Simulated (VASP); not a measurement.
# Ru (P6_3/mmc) in VASP: relaxation of cell and atoms with PBEsol

Aim: the relaxation of cell and atoms of Ru with PBEsol.

Everything below comes from runs of VASP 6.6.1. Logs are shortened: lines on timing, memory, paths and dates and some standing lists are left out, and cuts for length are marked.

## 1. The cell of the first run

Symmetry: P6_3/mmc, No. 194, hexagonal system. The conventional cell has a = 3.988 Å, b = 3.988 Å, c = 5.526 Å, α = 90.00°, β = 90.00°, γ = 120.00°. Ru (site symmetry 3m) has 4 Ru at 2.31 to 2.35 Å within 3.0 Å.

## 2. Relaxation of cell and atoms, PBEsol

File INCAR:

```
SYSTEM = Ru
PREC = Accurate
ENCUT = 600
EDIFF = 1E-6
ISMEAR = 0
SIGMA = 0.1
LREAL = .FALSE.
LASPH = .TRUE.
NELM = 100
ALGO = Fast
ISIF = 3
LWAVE = .FALSE.
LCHARG = .FALSE.
GGA = PS
IBRION = 2
NSW = 80
EDIFFG = -0.01
```

File KPOINTS:

```
regular mesh
0
G
  12 12 8
  0 0 0
```

File POSCAR:

```
Ru
1.0
    3.9881447094      0.0000000000      0.0000000000
   -1.9940723547      3.4538346323      0.0000000000
    0.0000000000      0.0000000000      5.5257192646
Ru
4
Direct
    0.6666666667      0.3333333333      0.0412587092
    0.3333333333      0.6666666667      0.5412587092
    0.6666666667      0.3333333333      0.4587412908
    0.3333333333      0.6666666667      0.9587412908
```

Potentials or basis: VASP PAW PBE potentials, release 64 (Ru_pv).

Run with:

```sh
$ cat potpaw_PBE.64/Ru_pv/POTCAR > POTCAR
$ mpirun -np 1 vasp_std > vasp.out
```

OUTCAR:

```text
SYSTEM = Ru
   PREC = Accurate
   ENCUT = 600
   EDIFF = 1E-6
   ISMEAR = 0
   LREAL = .FALSE.
   LASPH = .TRUE.
   NELM = 100
   ISIF = 3
   GGA = PS
   IBRION = 2
   NSW = 80
   EDIFFG = -0.01

 ion  position               nearest neighbor table
   1  0.667  0.333  0.041-   3 2.31   4 2.35   4 2.35   4 2.35   3 3.22
   2  0.333  0.667  0.541-   4 2.31   3 2.35   3 2.35   3 2.35   4 3.22
   3  0.667  0.333  0.459-   1 2.31   2 2.35   2 2.35   2 2.35   1 3.22
   4  0.333  0.667  0.959-   2 2.31   1 2.35   1 2.35   1 2.35   2 3.22

  LATTYP: Found a hexagonal cell.
 ALAT       =     3.9881447094
 C/A-ratio  =     1.3855363000

  Lattice vectors:

 A1 = (   3.9881447094,   0.0000000000,   0.0000000000)
 A2 = (  -1.9940723547,   3.4538346323,   0.0000000000)
 A3 = (   0.0000000000,   0.0000000000,   5.5257192646)

Analysis of symmetry for initial positions (statically):
=====================================================================
 Subroutine PRICEL returns:
 Original cell was already a primitive cell.

 Routine SETGRP: Setting up the symmetry group for a
 hexagonal supercell.

 Subroutine GETGRP returns: Found 24 space group operations
 (whereof 12 operations were pure point group operations)
 out of a pool of 24 trial point group operations.

The static configuration has the point symmetry D_3d.
 The point group associated with its full space group is D_6h.

Analysis of symmetry for dynamics (positions and initial velocities):
=====================================================================
 Subroutine PRICEL returns:
 Original cell was already a primitive cell.

 Routine SETGRP: Setting up the symmetry group for a
 hexagonal supercell.

 Subroutine GETGRP returns: Found 24 space group operations
 (whereof 12 operations were pure point group operations)
 out of a pool of 24 trial point group operations.

The dynamic configuration has the point symmetry D_3d.
 The point group associated with its full space group is D_6h.

 Subroutine INISYM returns: Found 24 space group operations
 (whereof 12 operations are pure point group operations),
 and found     1 'primitive' translations

----------------------------------------------------------------------------------------

                                     Primitive cell

  volume of cell :      76.1134

  direct lattice vectors                    reciprocal lattice vectors
     3.988144709  0.000000000  0.000000000     0.250743158  0.144766630  0.000000000
    -1.994072355  3.453834632  0.000000000     0.000000000  0.289533260  0.000000000
     0.000000000  0.000000000  5.525719265     0.000000000  0.000000000  0.180971916

  length of vectors
     3.988144709  3.988144709  5.525719265     0.289533260  0.289533260  0.180971916

  position of ions in fractional coordinates (direct lattice)
     0.666666667  0.333333333  0.041258709
     0.333333333  0.666666667  0.541258709
     0.666666667  0.333333333  0.458741291
     0.333333333  0.666666667  0.958741291

  ion indices of the primitive-cell ions
   primitive index   ion index
                 1           1
                 2           2
                 3           3
                 4           4

----------------------------------------------------------------------------------------

 KPOINTS: regular mesh

Automatic generation of k-mesh.
 Grid dimensions read from file:
 generate k-points for:   12   12    8

 Generating k-lattice:

  Cartesian coordinates                     Fractional coordinates (reciprocal lattice)
     0.020895263  0.012063886  0.000000000     0.083333333 -0.000000000  0.000000000
     0.000000000  0.024127772  0.000000000     0.000000000  0.083333333  0.000000000
     0.000000000  0.000000000  0.022621489     0.000000000  0.000000000  0.125000000

  Length of vectors
     0.024127772  0.024127772  0.022621489

  Shift w.r.t. Gamma in fractional coordinates (k-lattice)
     0.000000000  0.000000000  0.000000000

 Subroutine IBZKPT returns following result:
 ===========================================

 Found     95 irreducible k-points:

 Following reciprocal coordinates:
            Coordinates               Weight
  0.000000  0.000000  0.000000      1.000000
  0.083333  0.000000  0.000000      6.000000
  0.166667  0.000000  0.000000      6.000000
  0.250000  0.000000  0.000000      6.000000
  0.333333  0.000000  0.000000      6.000000
  0.416667 -0.000000  0.000000      6.000000
[... 16 lines left out ...]
  0.250000  0.000000  0.125000     12.000000
  0.333333  0.000000  0.125000     12.000000
 [... further k-points ...]
   k-points           NKPTS =     95   k-points in BZ     NKDIM =     95   number of bands    NBANDS=     33
   number of dos      NEDOS =    301   number of ions     NIONS =      4
   total plane-waves  NPLWV =  49152
   dimension x,y,z NGX =    32 NGY =   32 NGZ =   48
   dimension x,y,z NGXF=    64 NGYF=   64 NGZF=   96
   ions per type =               4
   NGX,Y,Z   is equivalent  to a cutoff of  13.34, 13.34, 14.44 a.u.
   NGXF,Y,Z  is equivalent  to a cutoff of  26.68, 26.68, 28.88 a.u.
 SYSTEM =  Ru
   PREC   = accura    normal or accurate (medium, high low for compatibility)
   ISTART =      0    job   : 0-new  1-cont  2-samecut
   ICHARG =      2    charge: 1-file 2-atom 10-const
   ISPIN  =      1    spin polarized calculation?
   LNONCOLLINEAR =      F non collinear calculations
   LSORBIT =      F    spin-orbit coupling
   LASPH  =      T    aspherical Exc in radial PAW
   ENCUT  =  600.0 eV  44.10 Ry    6.64 a.u.   7.97  7.97 11.04*2*pi/ulx,y,z
   NELM   =    100;   NELMIN=  2; NELMDL= -5     # of ELM steps
   EDIFF  = 0.1E-05   stopping-criterion for ELM
   LREAL  =      F    real-space projection
   EDIFFG = -.1E-01   stopping-criterion for IOM
   NSW    =     80    number of steps for IOM
   IBRION =      2    ionic relax: 0-MD 1-quasi-New 2-CG
   NFREE  =      1    steps in history (QN), initial steepest desc. (CG)
   ISIF   =      3    stress and relaxation
   ISYM   =      2    0-nonsym 1-usesym 2-fastsym
   POTIM  = 0.5000    time-step for ionic-motion
   TEBEG  =    0.0;   TEEND  =   0.0 temperature during run
   PSTRESS=    0.0 pullay stress
   NELECT =      56.0000    total number of electrons
   NUPDOWN=      -1.0000    fix difference up-down
   EMIN   =  10.00;   EMAX   =-10.00  energy-range for DOS
   EFERMI =   0.00;   METHOD = LEGACY
   ISMEAR =     0;   SIGMA  =   0.10  broadening in eV -4-tet -1-fermi 0-gaus
   EFERMI_NEDOS =   21; number of points for ismear=-14 and -15
   IALGO  =     68    algorithm
   IMIX   =      4    mixing-type and parameters
     AMIX     =   0.40;   BMIX     =  1.00
     AMIX_MAG =   1.60;   BMIX_MAG =  1.00
  volume/ion in A,a.u.               =      19.03       128.41
  Fermi-wavevector in a.u.,A,eV,Ry     =   1.477918  2.792861 29.718422  2.184242
  Thomas-Fermi vector in A             =   2.592263
   LORBIT       =      0    0 simple, 1 ext, 2 COOP (PROOUT), +10 PAW based schemes
   GGA     = PS    functional components
   LHFCALC =     F    Hartree Fock is set to
   AEXX    =    0.0000 exact exchange contribution
   IVDW    =     0    specifies the selected vdW correction
   LEPSILON=     F    determine dielectric tensor
   LRPA    =     F    only Hartree local field effects (RPA)
 conjugate gradient relaxation of ions
 non-spin polarized calculation
 RMM-DIIS sequential band-by-band and
 Gauss-broadening in eV      SIGMA  =   0.10
  energy-cutoff  :      600.00
  volume of cell :       76.11
 maximum number of plane-waves:      2565
 NGX is ok and might be reduce to    32
   NGX = 15   NGY = 15   NGZ = 23

--------------------------------------- Ionic step        1  -------------------------------------------

 number of electron      56.0000004 magnetization

 Free energy of the ion-electron system (eV)
  ---------------------------------------------------
  ext. energy  EPLUGINS =         0.00000000
  ---------------------------------------------------
  free energy    TOTEN  =       -35.33061185 eV

  energy without entropy =      -35.30794459  energy(sigma->0) =      -35.31927822

------------------------ aborting loop because EDIFF is reached ----------------------------------------

  FORCE on cell =-STRESS in cart. coord.  units (eV):
  Direction    XX          YY          ZZ          XY          YZ          ZX
  --------------------------------------------------------------------------------------
  -------------------------------------------------------------------------------------
  Total        0.1751049      0.1751049      0.0202156      0.0000000      0.0000000      0.0000000
  in kB        3.6859340      3.6859340      0.4255347      0.0000000      0.0000000      0.0000000
  external PRESSURE =       2.5991342 kB  Pullay stress =       0.0000000 kB
[... 95 lines left out ...]
  FREE ENERGIE OF THE ION-ELECTRON SYSTEM (eV)
  ---------------------------------------------------
  free  energy   TOTEN  =       -35.3315761727 eV

  energy  without entropy=      -35.3087442775  energy(sigma->0) =      -35.32016023

[... ionic steps 4 to 7 ...]

--------------------------------------- Ionic step        8  -------------------------------------------

 number of electron      55.9999996 magnetization

------------------------ aborting loop because EDIFF is reached ----------------------------------------

  FORCE on cell =-STRESS in cart. coord.  units (eV):
  Direction    XX          YY          ZZ          XY          YZ          ZX
  --------------------------------------------------------------------------------------
  -------------------------------------------------------------------------------------
  Total        0.1578926      0.1578926     -0.1006434      0.0000000      0.0000000      0.0000000
  in kB        3.3350535      3.3350535     -2.1258189      0.0000000      0.0000000      0.0000000
  external PRESSURE =       1.5147627 kB  Pullay stress =       0.0000000 kB
[... 61 lines left out ...]
  energy  without entropy=      -35.3107723372  energy(sigma->0) =      -35.32216264

--------------------------------------- Ionic step       10  -------------------------------------------

 number of electron      55.9999995 magnetization

 Free energy of the ion-electron system (eV)
  ---------------------------------------------------
  ext. energy  EPLUGINS =         0.00000000
  ---------------------------------------------------
  free energy    TOTEN  =       -35.33355618 eV

  energy without entropy =      -35.31078788  energy(sigma->0) =      -35.32217203

 E-fermi :   7.8557     XC(G=0): -11.8999

 val. band max:        7.8459393732   @ k =   0.4167  -0.0000   0.5000
 cond. band min:       7.8560835504   @ k =   0.4167   0.1667   0.1250
 fundamental gap:      0.0101441772
 Fermi energy:         7.8557326386

 k-point     1 :       0.0000    0.0000    0.0000
  band No.  band energies     occupation
      1     -35.7005      2.00000
      2     -35.6835      2.00000
      3     -35.6835      2.00000
      4     -35.5544      2.00000
      5     -35.5544      2.00000
      6     -35.4611      2.00000
[... 853 lines left out ...]
     32       9.6043      0.00000
     33      10.1725      0.00000

 [... further k-points ...]

------------------------ aborting loop because EDIFF is reached ----------------------------------------

  FORCE on cell =-STRESS in cart. coord.  units (eV):
  Direction    XX          YY          ZZ          XY          YZ          ZX
  --------------------------------------------------------------------------------------
  -------------------------------------------------------------------------------------
  Total        0.0373949      0.0373949     -0.0072390      0.0000000      0.0000000      0.0000000
  in kB        0.7895238      0.7895238     -0.1528387      0.0000000      0.0000000      0.0000000
  external PRESSURE =       0.4754030 kB  Pullay stress =       0.0000000 kB
[... 19 lines left out ...]
  FREE ENERGIE OF THE ION-ELECTRON SYSTEM (eV)
  ---------------------------------------------------
  free  energy   TOTEN  =       -35.3335561765 eV

  energy  without entropy=      -35.3107878778  energy(sigma->0) =      -35.32217203

 reached required accuracy - stopping structural energy minimisation
```

Run time: 12 min. Hardware: 1 thread of Intel Xeon 6975P-C (Granite Rapids), shared host; peak memory 0.37 GiB.

What came out:

| Quantity | Value |
| --- | --- |
| Free energy | -35.3336 eV |
| Relaxed volume | 18.97 Å³/atom |
| Relaxed cell | a = 3.998 Å, b = 3.998 Å, c = 5.482 Å, α = 90.00°, β = 90.00°, γ = 120.00° |
| Space group after relaxing (to 0.1 Å) | P6_3/mmc (No. 194) |
| Energy gained by relaxing | 0.7 meV/atom |
| Ionic steps | 10 |
| Pressure after relaxing | 0.0 GPa |
| Largest force after relaxing | 0.009 eV/Å |
| Band gap on the k mesh | zero (bands 28 and 29 overlap by 2.03 eV) |

Forces on the atoms (eV/Å):
```
Ru   0.000  0.000  0.009
Ru   0.000  0.000  0.009
Ru   0.000  0.000 -0.009
Ru   0.000  0.000 -0.009
```

The path:
| step | energy change (eV) | largest force (eV/Å) | pressure (GPa) | volume (Å³) |
| --- | --- | --- | --- | --- |
| 1 | 0.0000 | 0.1091 | 0.26 | 76.11 |
| 2 | -0.0007 | 0.0017 | -0.89 | 76.45 |
| 3 | -0.0010 | 0.0399 | -0.48 | 76.33 |
| 4 | -0.0022 | 0.0113 | -0.20 | 76.14 |
| 5 | -0.0027 | 0.0085 | -0.01 | 75.98 |
| 6 | -0.0022 | 0.0456 | 0.55 | 75.65 |
| 7 | -0.0027 | 0.0135 | 0.10 | 75.89 |
| 8 | -0.0027 | 0.0232 | 0.15 | 75.85 |
| 9 | -0.0029 | 0.0114 | 0.06 | 75.89 |
| 10 | -0.0029 | 0.0094 | 0.05 | 75.89 |

Final structure:
```cif
data_structure
_symmetry_space_group_name_H-M 'P 1'
_symmetry_Int_Tables_number 1
_cell_length_a 3.9980
_cell_length_b 3.9980
_cell_length_c 5.4820
_cell_angle_alpha 90.000
_cell_angle_beta 90.000
_cell_angle_gamma 120.000
_cell_volume 75.89
loop_
_atom_site_label
_atom_site_type_symbol
_atom_site_fract_x
_atom_site_fract_y
_atom_site_fract_z
_atom_site_occupancy
Ru1 Ru 0.66667 0.33333 0.03887 1
Ru2 Ru 0.33333 0.66667 0.53887 1
Ru3 Ru 0.66667 0.33333 0.46113 1
Ru4 Ru 0.33333 0.66667 0.96113 1
```

Levels at points of the mesh, in eV from the Fermi level:
```
           k point  band 24  band 25  band 26  band 27  band 28  band 29  band 30  band 31  band 32  band 33
(0.00, 0.00, 0.00)    -2.26    -2.07    -2.07    -0.85    -0.85     0.06     0.16     0.16     1.62     1.62
(0.50, 0.00, 0.00)    -1.34    -1.22    -1.08    -1.03    -0.20     0.80     1.11     1.60     2.30     2.45
(0.00, 0.00, 0.50)    -2.87    -1.48    -1.48    -1.48    -1.48    -0.91    -0.91     0.95     0.95     0.95
(0.50, 0.00, 0.50)    -2.46    -1.53    -1.53     0.16     0.16     0.63     0.63     1.24     1.24     1.59
```

Caveat: the PAW data sets were made with another functional, which shifts forces and pressure a little.
